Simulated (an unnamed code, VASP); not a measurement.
Ru: VASP beside the unnamed code

```
Ru
1.0
     2.67522    0.00000    0.00000
    -1.33761    2.31681    0.00000
     0.00000    0.00000    4.22445
Ru
2
Direct
  0.33333 0.66667 0.25000
  0.66667 0.33333 0.75000
```

Alike in both runs: functional LDA; k mesh 19 × 19 × 10; occupations fermi-dirac, width 0.1 eV; no spin polarisation.

The unnamed code relaxed the structure, and its values are those at the end. VASP's run is a single point on that final structure, the one shown.

|  | VASP | unnamed code |
| --- | --- | --- |
| version | VASP 6.6.1 | unnamed code |
| potentials or method | VASP PAW LDA potentials, release 64 (Ru_sv) | PAW with the unnamed code's default frozen-core files, scalar-relativistic |
| plane-wave cutoff (eV) | 560 | 420 |
| valence electrons in the cell | 32 | 32 |

The unnamed code gave:

| Property | Result |
| --- | --- |
| pressure (GPa) | 0.0 |

Problem. Which values does VASP return?

Solution. Pressure (GPa): 0.5.

LDA's correlation is that of Perdew and Zunger in VASP and of Perdew and Wang (1992) in the unnamed code.

Cost of the runs:

- unnamed code: 24 s of wall time on 1 thread of an Intel Xeon Platinum 8488C (Sapphire Rapids), started by `dft run input.yaml --threads 1 --pin off --max-ram 3584MiB --backend cpu --events-out ev --progress --plain --runs-dir out`.

Each time is that of a single run on a shared host, so it is rough. The unnamed code's time covers its whole relaxation, of 6 steps. The unnamed code was a development build. These times show the scale of the cost.
